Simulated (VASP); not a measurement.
# SbAs4Pd3S4 (a cell with a defect) in VASP: a series of runs

SbAs4Pd3S4 (a cell with a defect) is run at these levels: PBE; tasks: single point.

All numbers are computed with VASP 6.6.1; they aren't measurements. Logs are shortened: lines on timing, memory, paths and dates and some standing lists are left out, and cuts for length are marked.

### 1 The cell of the first run

The cell holds a defect, 12 atoms: a = 6.335 Å, b = 6.051 Å, c = 6.072 Å, α = 90.92°, β = 89.68°, γ = 91.66°.

### 2 Single point, PBE

INCAR

```
PREC = Accurate
ENCUT = 400
EDIFF = 1E-6
ISMEAR = -1
SIGMA = 0.05
LREAL = F
LASPH = T
NELM = 120
ALGO = Normal
ISIF = 2
LWAVE = F
LCHARG = T
GGA = PE
LELF = T
LVHAR = T
NBANDS = 52
GGA_COMPAT = F
```

KPOINTS

```
regular mesh
0
Gamma
  3 3 3
```

POSCAR

```
SbAs4Pd3S4
1.0
    6.3344950000     -0.0895930000      0.0168460000
   -0.0895930000      6.0505420000     -0.0487130000
    0.0168460000     -0.0487130000      6.0720440000
Pd Sb As S
3 1 4 4
Direct
    0.0215448903      0.9927366335      0.9388135584
    0.5711501849      0.4772523152      0.9897587692
    0.0260630390      0.4726419226      0.4607751110
    0.4965894809      0.9941846307      0.4796034366
    0.5729505537      0.6167141829      0.6273213885
    0.9008236548      0.3730053231      0.0949619161
    0.1309972453      0.9118706647      0.3568106845
    0.4041288534      0.1580940564      0.8778891064
    0.4035970798      0.4478307153      0.3908829022
    0.0542652772      0.6571267325      0.9059615612
    0.9095476562      0.0948187113      0.6035861506
    0.5902776038      0.8465946611      0.0671034909
```

Potentials or basis: VASP PAW PBE potentials, release 64 (Pd, Sb, As, S).

Started as:

```console
$ cat potpaw_PBE.64/Pd/POTCAR potpaw_PBE.64/Sb/POTCAR potpaw_PBE.64/As/POTCAR potpaw_PBE.64/S/POTCAR > POTCAR
$ mpirun -np 1 vasp_std > vasp.out
```

OUTCAR:

```text
PREC = Accurate
   ENCUT = 400
   EDIFF = 1E-6
   ISMEAR = -1
   LREAL = F
   LASPH = T
   NELM = 120
   ISIF = 2
   GGA = PE

 ion  position               nearest neighbor table
   1  0.022  0.993  0.939-  10 2.05  11 2.26   6 2.61   8 2.62   7 2.69  12 2.95
   2  0.571  0.477  0.990-   8 2.27  12 2.28   6 2.30   5 2.37   9 2.66
   3  0.026  0.473  0.461-   6 2.42   9 2.44  11 2.55   7 2.80  10 2.91   5 3.18
   4  0.497  0.994  0.480-   7 2.47   5 2.53   8 2.67  12 2.71  11 2.77   9 2.88
   5  0.573  0.617  0.627-   9 2.04   2 2.37   4 2.53   3 3.18
   6  0.901  0.373  0.095-  10 2.27   2 2.30   3 2.42   1 2.61
   7  0.131  0.912  0.357-  11 2.34   4 2.47   1 2.69   3 2.80
   8  0.404  0.158  0.878-   2 2.27  12 2.55   1 2.62   4 2.67
   9  0.404  0.448  0.391-   5 2.04   3 2.44   2 2.66   4 2.88
  10  0.054  0.657  0.906-   1 2.05   6 2.27   3 2.91
  11  0.910  0.095  0.604-   1 2.26   7 2.34   3 2.55   4 2.77
  12  0.590  0.847  0.067-   2 2.28   8 2.55   4 2.71   1 2.95

  LATTYP: Found a triclinic cell.
 ALAT       =    10.5906774283
 B/A-ratio  =     1.2904168527
 C/A-ratio  =     0.5713894504
 COS(alpha) =     0.0008904435
 COS(beta)  =     0.5633006839
 COS(gamma) =     0.7828887623

  Lattice vectors:

 A1 = (   6.2280560000,   6.0096620000,  -6.1039110000)
 A2 = (   6.3008030000,   0.0078330000, -12.1272420000)
 A3 = (  -0.0895930000,   6.0505420000,  -0.0487130000)

Analysis of symmetry for initial positions (statically):
=====================================================================
 Subroutine PRICEL returns:
 Original cell was already a primitive cell.

 Routine SETGRP: Setting up the symmetry group for a
 triclinic supercell.

 Subroutine GETGRP returns: Found  1 space group operations
 (whereof  1 operations were pure point group operations)
 out of a pool of  2 trial point group operations.

The static configuration has the point symmetry C_1 .

Analysis of symmetry for dynamics (positions and initial velocities):
=====================================================================
 Subroutine PRICEL returns:
 Original cell was already a primitive cell.

 Routine SETGRP: Setting up the symmetry group for a
 triclinic supercell.

 Subroutine GETGRP returns: Found  1 space group operations
 (whereof  1 operations were pure point group operations)
 out of a pool of  2 trial point group operations.

The dynamic configuration has the point symmetry C_1 .

 Subroutine INISYM returns: Found  1 space group operations
 (whereof  1 operations are pure point group operations),
 and found     1 'primitive' translations

----------------------------------------------------------------------------------------

                                     Primitive cell

  volume of cell :     232.6587

  direct lattice vectors                    reciprocal lattice vectors
     6.334495000 -0.089593000  0.016846000     0.157899918  0.002334716 -0.000419340
    -0.089593000  6.050542000 -0.048713000     0.002334716  0.165319647  0.001319800
     0.016846000 -0.048713000  6.072044000    -0.000419340  0.001319800  0.164700940

  length of vectors
     6.335150953  6.051401355  6.072262765     0.157917734  0.165341399  0.164706762

  position of ions in fractional coordinates (direct lattice)
     0.021544890  0.992736634  0.938813558
     0.571150185  0.477252315  0.989758769
     0.026063039  0.472641923  0.460775111
     0.496589481  0.994184631  0.479603437
     0.572950554  0.616714183  0.627321389
     0.900823655  0.373005323  0.094961916
     0.130997245  0.911870665  0.356810684
     0.404128853  0.158094056  0.877889106
     0.403597080  0.447830715  0.390882902
     0.054265277  0.657126732  0.905961561
     0.909547656  0.094818711  0.603586151
     0.590277604  0.846594661  0.067103491

  ion indices of the primitive-cell ions
   primitive index   ion index
                 1           1
                 2           2
                 3           3
                 4           4
                 5           5
                 6           6
                 7           7
                 8           8
                 9           9
                10          10
                11          11
                12          12

----------------------------------------------------------------------------------------

 KPOINTS: regular mesh

Automatic generation of k-mesh.
 Grid dimensions read from file:
 generate k-points for:    3    3    3

 Generating k-lattice:

  Cartesian coordinates                     Fractional coordinates (reciprocal lattice)
     0.052633306  0.000778239 -0.000139780     0.333333333  0.000000000 -0.000000000
     0.000778239  0.055106549  0.000439933     0.000000000  0.333333333 -0.000000000
    -0.000139780  0.000439933  0.054900313     0.000000000  0.000000000  0.333333333

  Length of vectors
     0.052639245  0.055113800  0.054902254

  Shift w.r.t. Gamma in fractional coordinates (k-lattice)
     0.000000000  0.000000000  0.000000000

 Subroutine IBZKPT returns following result:
 ===========================================

 Found     14 irreducible k-points:

 Following reciprocal coordinates:
            Coordinates               Weight
  0.000000  0.000000  0.000000      1.000000
  0.333333  0.000000  0.000000      2.000000
  0.000000  0.333333  0.000000      2.000000
  0.333333  0.333333 -0.000000      2.000000
 -0.333333  0.333333 -0.000000      2.000000
  0.000000 -0.000000  0.333333      2.000000
  0.333333  0.000000  0.333333      2.000000
 -0.333333  0.000000  0.333333      2.000000
  0.000000  0.333333  0.333333      2.000000
  0.333333  0.333333  0.333333      2.000000
 -0.333333  0.333333  0.333333      2.000000
 -0.000000 -0.333333  0.333333      2.000000
  0.333333 -0.333333  0.333333      2.000000
 -0.333333 -0.333333  0.333333      2.000000
   k-points           NKPTS =     14   k-points in BZ     NKDIM =     14   number of bands    NBANDS=     52
   number of dos      NEDOS =    301   number of ions     NIONS =     12
   total plane-waves  NPLWV =  67200
   dimension x,y,z NGX =    42 NGY =   40 NGZ =   40
   dimension x,y,z NGXF=    84 NGYF=   80 NGZF=   80
   ions per type =               3   1   4   4
   NGX,Y,Z   is equivalent  to a cutoff of  11.02, 10.99, 10.95 a.u.
   NGXF,Y,Z  is equivalent  to a cutoff of  22.04, 21.98, 21.90 a.u.
 SYSTEM =  unknown system
   PREC   = accura    normal or accurate (medium, high low for compatibility)
   ISTART =      0    job   : 0-new  1-cont  2-samecut
   ICHARG =      2    charge: 1-file 2-atom 10-const
   ISPIN  =      1    spin polarized calculation?
   LNONCOLLINEAR =      F non collinear calculations
   LSORBIT =      F    spin-orbit coupling
   LASPH  =      T    aspherical Exc in radial PAW
   ENCUT  =  400.0 eV  29.40 Ry    5.42 a.u.  10.33  9.87  9.90*2*pi/ulx,y,z
   NELM   =    120;   NELMIN=  2; NELMDL= -5     # of ELM steps
   EDIFF  = 0.1E-05   stopping-criterion for ELM
   LREAL  =      F    real-space projection
   EDIFFG = 0.1E-04   stopping-criterion for IOM
   NSW    =      0    number of steps for IOM
   IBRION =     -1    ionic relax: 0-MD 1-quasi-New 2-CG
   NFREE  =      0    steps in history (QN), initial steepest desc. (CG)
   ISIF   =      2    stress and relaxation
   ISYM   =      2    0-nonsym 1-usesym 2-fastsym
   POTIM  = 0.5000    time-step for ionic-motion
   TEBEG  =    0.0;   TEEND  =   0.0 temperature during run
   PSTRESS=    0.0 pullay stress
   NELECT =      79.0000    total number of electrons
   NUPDOWN=      -1.0000    fix difference up-down
   EMIN   =  10.00;   EMAX   =-10.00  energy-range for DOS
   EFERMI =   0.00;   METHOD = LEGACY
   ISMEAR =    -1;   SIGMA  =   0.05  broadening in eV -4-tet -1-fermi 0-gaus
   EFERMI_NEDOS =   21; number of points for ismear=-14 and -15
   IALGO  =     38    algorithm
   IMIX   =      4    mixing-type and parameters
     AMIX     =   0.40;   BMIX     =  1.00
     AMIX_MAG =   1.60;   BMIX_MAG =  1.00
  volume/ion in A,a.u.               =      19.39       130.84
  Fermi-wavevector in a.u.,A,eV,Ry     =   1.142117  2.158289 17.747880  1.304432
  Thomas-Fermi vector in A             =   2.278816
   LORBIT       =      0    0 simple, 1 ext, 2 COOP (PROOUT), +10 PAW based schemes
   GGA     = PE    functional components
   LHFCALC =     F    Hartree Fock is set to
   AEXX    =    0.0000 exact exchange contribution
   IVDW    =     0    specifies the selected vdW correction
   LEPSILON=     F    determine dielectric tensor
   LRPA    =     F    only Hartree local field effects (RPA)
 non-spin polarized calculation
  energy-cutoff  :      400.00
  volume of cell :      232.66
 maximum number of plane-waves:      4238
 NGX is ok and might be reduce to    42
   NGX = 21   NGY = 19   NGZ = 19

 number of electron      78.9999972 magnetization

 Free energy of the ion-electron system (eV)
  ---------------------------------------------------
  ext. energy  EPLUGINS =         0.00000000
  ---------------------------------------------------
  free energy    TOTEN  =       -53.62389666 eV

  energy without entropy =      -53.59611078  energy(sigma->0) =      -53.61000372

 E-fermi :   6.7047     XC(G=0): -10.5317

 val. band max:        6.6981048276   @ k =  -0.3333   0.0000   0.3333
 cond. band min:       6.7673578053   @ k =  -0.3333   0.3333   0.3333
 fundamental gap:      0.0692529777
 Fermi energy:         6.7046918096

 k-point     1 :       0.0000    0.0000    0.0000
  band No.  band energies     occupation
      1      -8.8378      2.00000
      2      -7.7175      2.00000
      3      -7.1651      2.00000
      4      -6.7517      2.00000
      5      -4.5701      2.00000
      6      -4.3346      2.00000
[... 43 lines left out ...]
     50      10.8121      0.00000
     51      11.3947      0.00000
[... 700 lines left out ...]
     50      10.9693      0.00000
     51      11.3038      0.00000
 [bands above 51 left out]

------------------------ aborting loop because EDIFF is reached ----------------------------------------

  FORCE on cell =-STRESS in cart. coord.  units (eV):
  Direction    XX          YY          ZZ          XY          YZ          ZX
  --------------------------------------------------------------------------------------
  -------------------------------------------------------------------------------------
  Total       14.8083214     19.4937366     12.9644148      1.3513270      5.4186946      6.0745875
  in kB      101.9758134    134.2413904     89.2779616      9.3057592     37.3152213     41.8319531
  external PRESSURE =     108.4983885 kB  Pullay stress =       0.0000000 kB

 VOLUME and BASIS-vectors are now :
 -----------------------------------------------------------------------------
  energy-cutoff  :      400.00
  volume of cell :      232.66
      direct lattice vectors                 reciprocal lattice vectors
     6.334495000 -0.089593000  0.016846000     0.157899918  0.002334716 -0.000419340
    -0.089593000  6.050542000 -0.048713000     0.002334716  0.165319647  0.001319800
     0.016846000 -0.048713000  6.072044000    -0.000419340  0.001319800  0.164700940

 POSITION                                       TOTAL-FORCE (eV/Angst)
 -----------------------------------------------------------------------------------
      0.06335      5.95893      5.65252        -0.222171      4.347648      2.542400
      3.59186      2.78825      5.99623        -1.909793      0.750898      0.714137
      0.13051      2.83496      2.77526        -0.509694      0.984135      0.860911
      3.06465      5.94750      2.87211         1.692404      1.907553     -0.208878
      3.58467      3.64956      3.78873         3.018561     -0.087675      1.151632
      5.67444      2.17155      0.57362         1.679766     -0.117247      0.335684
      0.75411      5.48819      2.12436        -3.178576     -1.409736     -0.876725
      2.56058      0.87758      5.32969        -0.628355     -2.374131      0.713375
      2.52305      2.65442      2.35844        -1.997946     -2.085830     -2.129481
      0.30013      3.92698      5.46994         1.484066     -5.294243     -1.717280
      5.76320      0.46281      3.67571         0.596926      0.939181     -1.273168
      3.66439      5.06620      0.37616        -0.025188      2.439446     -0.112606
 -----------------------------------------------------------------------------------
    total drift:                               -0.000453      0.000579      0.000062

  FREE ENERGIE OF THE ION-ELECTRON SYSTEM (eV)
  ---------------------------------------------------
  free  energy   TOTEN  =       -53.6238966629 eV

  energy  without entropy=      -53.5961107813  energy(sigma->0) =      -53.61000372
```

It took 3.2 min on 1 thread of Intel Xeon 8481C, shared host; peak memory 0.3 GiB.

What came out:

| Property | Result |
| --- | --- |
| Free energy | -53.6239 eV |
| Pressure | 10.8 GPa |
| Largest force | 5.760 eV/Å |
| Band gap on the k mesh | zero (an odd number of electrons rules out a gap without spin polarisation) |

Forces on the atoms (eV/Å):
```
Pd  -0.222  4.348  2.542
Pd  -1.910  0.751  0.714
Pd  -0.510  0.984  0.861
Sb   1.692  1.908 -0.209
As   3.019 -0.088  1.152
As   1.680 -0.117  0.336
As  -3.179 -1.410 -0.877
As  -0.628 -2.374  0.713
S   -1.998 -2.086 -2.129
S    1.484 -5.294 -1.717
S    0.597  0.939 -1.273
S   -0.025  2.439 -0.113
```

Caveat: spin-orbit coupling is left out, which moves the levels of the heavy elements; an odd number of electrons without spin polarisation forces a metal; a magnetic or distorted state may lie lower.

### 3 Single point, PBE

This run uses another cell than the first one, of 19.88 Å³/atom.

INCAR

```
SYSTEM = SbAs4Pd3S4
PREC = Accurate ; ENCUT = 400
EDIFF = 1E-6 ; ISMEAR = -1
SIGMA = 0.05 ; LREAL = .FALSE.
LASPH = .TRUE. ; NELM = 120
ALGO = Normal ; ISIF = 2
LWAVE = .FALSE. ; LCHARG = .FALSE.
GGA = PE ; NBANDS = 52
GGA_COMPAT = .FALSE.
```

KPOINTS

```
regular mesh
0
G
  3 3 3
  0 0 0
```

POSCAR

```
SbAs4Pd3S4
1.0
    6.3872750000     -0.0903390000      0.0169870000
   -0.0903390000      6.1009560000     -0.0491190000
    0.0169870000     -0.0491190000      6.1226380000
Pd Sb As S
3 1 4 4
Direct
    0.0178202187      1.0020004098      0.9411948814
    0.5710041081      0.4808010891      0.9919246936
    0.0313766359      0.4737075234      0.4630636410
    0.5021407954      0.9951078676      0.4829988050
    0.5803776581      0.6023860735      0.6240801312
    0.9018593373      0.3699676052      0.0991878916
    0.1243425003      0.9071409814      0.3497065565
    0.3950627491      0.1607355941      0.8846925526
    0.3671867652      0.4645914655      0.3869949304
    0.0421728755      0.6144755082      0.9060075137
    0.9217142587      0.0955844507      0.6220970197
    0.5739437683      0.8531341581      0.0669690930
```

Potentials or basis: VASP PAW PBE potentials, release 64 (Pd, Sb, As, S).

Started as:

```console
$ cat potpaw_PBE.64/Pd/POTCAR potpaw_PBE.64/Sb/POTCAR potpaw_PBE.64/As/POTCAR potpaw_PBE.64/S/POTCAR > POTCAR
$ mpirun -np 1 vasp_std > vasp.out
```

Wall time 3.1 min (1 thread of Intel Xeon 8481C, shared host); peak memory 0.31 GiB.

The run converged. Its results:

```
Free energy            : -54.7523 eV
Pressure               : 7.1 GPa
Largest force          : 3.317 eV/Å
Band gap on the k mesh : zero (an odd number of electrons rules out a gap without spin polarisation)
```

Forces in eV/Å, atoms in the order of the input:
```
Pd   0.649 -0.037  3.253
Pd  -1.834  0.610  0.561
Pd  -2.095  1.044  1.145
Sb   0.801  1.221 -0.008
As   1.922 -0.082 -0.261
As   0.201 -1.455  1.146
As  -1.956 -0.791  0.054
As  -0.202 -2.181  0.442
S    0.894 -1.641 -1.145
S    1.664  0.471 -2.055
S   -0.150  0.880 -2.957
S    0.106  1.960 -0.175
```

Stress tensor (GPa, compression positive):
```
8.32 1.64 2.10
1.64 5.74 0.80
2.10 0.80 7.23
```

Levels at points of the mesh, in eV from the Fermi level:
```tsv
k point	band 36	band 37	band 38	band 39	band 40	band 41	band 42	band 43
(0.00, 0.00, 0.00)	-1.65	-1.22	-0.59	0.41	0.72	0.92	1.51	1.71
```

Caveat: spin-orbit coupling is left out, which moves the levels of the heavy elements; an odd number of electrons without spin polarisation forces a metal; a magnetic or distorted state may lie lower.

### 4 Single point, PBE

This run uses another cell than the first one, of 20.46 Å³/atom.

INCAR

```
SYSTEM = SbAs4Pd3S4
PREC = Accurate
ENCUT = 400
EDIFF = 1E-6
ISMEAR = -1
SIGMA = 0.05
LREAL = .False.
LASPH = .True.
NELM = 120
ALGO = Normal
ISIF = 2
LWAVE = .False.
LCHARG = .False.
GGA = PE
NBANDS = 52
GGA_COMPAT = .False.
```

KPOINTS

```
regular mesh
0
Gamma
  3 3 3
  0 0 0
```

POSCAR

```
SbAs4Pd3S4
1.0
    6.4494120000     -0.0912180000      0.0171520000
   -0.0912180000      6.1603080000     -0.0495970000
    0.0171520000     -0.0495970000      6.1822010000
Pd Sb As S
3 1 4 4
Direct
    0.0176704806      1.0101810360      0.9488971427
    0.5689494761      0.4862698906      0.9930613557
    0.0320229377      0.4792894045      0.4662839431
    0.5062699602      0.9945480723      0.4851404958
    0.5920369806      0.5893249139      0.6187985686
    0.8967192328      0.3619984662      0.1048271497
    0.1163344135      0.8955765124      0.3437579174
    0.3899581003      0.1575151966      0.8915444063
    0.3393524982      0.4681016840      0.3766456097
    0.0340434698      0.5814949091      0.8950816205
    0.9225728201      0.1050353702      0.6163071162
    0.5580996121      0.8637016474      0.0715252523
```

Started as:

```console
$ cat potpaw_PBE.64/Pd/POTCAR potpaw_PBE.64/Sb/POTCAR potpaw_PBE.64/As/POTCAR potpaw_PBE.64/S/POTCAR > POTCAR
$ mpirun -np 1 vasp_std > vasp.out
```

It took 2.8 min on 1 thread of Intel Xeon 8481C, shared host; peak memory 0.31 GiB.

It converged, with:

- Free energy: -55.1047 eV
- Pressure: 3.9 GPa
- Largest force: 4.778 eV/Å
- Band gap on the k mesh: zero (an odd number of electrons rules out a gap without spin polarisation)

Forces in eV/Å, atoms in the order of the input:
```
Pd   0.338 -0.657  1.885
Pd  -1.690  0.523  0.325
Pd  -4.388  1.033  1.583
Sb   0.129  0.601  0.110
As   0.586 -0.146 -1.128
As  -0.403 -1.689  1.263
As  -1.132 -0.201  0.469
As   0.018 -1.570  0.316
S    4.486 -1.149 -0.786
S    1.631  2.054 -1.887
S    0.107 -0.003 -1.834
S    0.318  1.202 -0.316
```

Stress tensor (GPa, compression positive):
```
 6.60  1.22 -1.12
 1.22  1.91  0.07
-1.12  0.07  3.11
```

Levels at points of the mesh, in eV from the Fermi level:
| k point | band 38 | band 39 | band 40 | band 41 | band 42 | band 43 |
| --- | --- | --- | --- | --- | --- | --- |
| (0.00, 0.00, 0.00) | -0.64 | 0.31 | 0.79 | 0.88 | 1.65 | 1.76 |

Caveat: spin-orbit coupling is left out, which moves the levels of the heavy elements; an odd number of electrons without spin polarisation forces a metal; a magnetic or distorted state may lie lower.

### 5 Summary

| cell | gap on the mesh (eV) | pressure (GPa) | largest force (eV/Å) |
| --- | --- | --- | --- |
| a = 6.335, b = 6.051, c = 6.072 Å, angles 90.9, 89.7, 91.7°, 12 atoms, atomic positions A | none | 10.8 | 5.76 |
| a = 6.388, b = 6.102, c = 6.123 Å, angles 90.9, 89.7, 91.7°, 12 atoms, atomic positions B | none | 7.1 | 3.32 |
| a = 6.450, b = 6.161, c = 6.182 Å, angles 90.9, 89.7, 91.7°, 12 atoms, atomic positions C | none | 3.9 | 4.78 |

Alike in all rows: task single point; level PBE; potentials or basis VASP PAW PBE potentials, release 64 (Pd, Sb, As, S); no spin polarisation; k mesh 3 × 3 × 3; cutoff (eV) 400; smearing fermi-dirac 0.05 eV.

Caveats: spin-orbit coupling is left out, which moves the levels of the heavy elements; an odd number of electrons without spin polarisation forces a metal; a magnetic or distorted state may lie lower.

Absolute energies hang on the potentials; compare differences alone.

The gap in the log of VASP goes by the Fermi energy; the results here count the filled bands.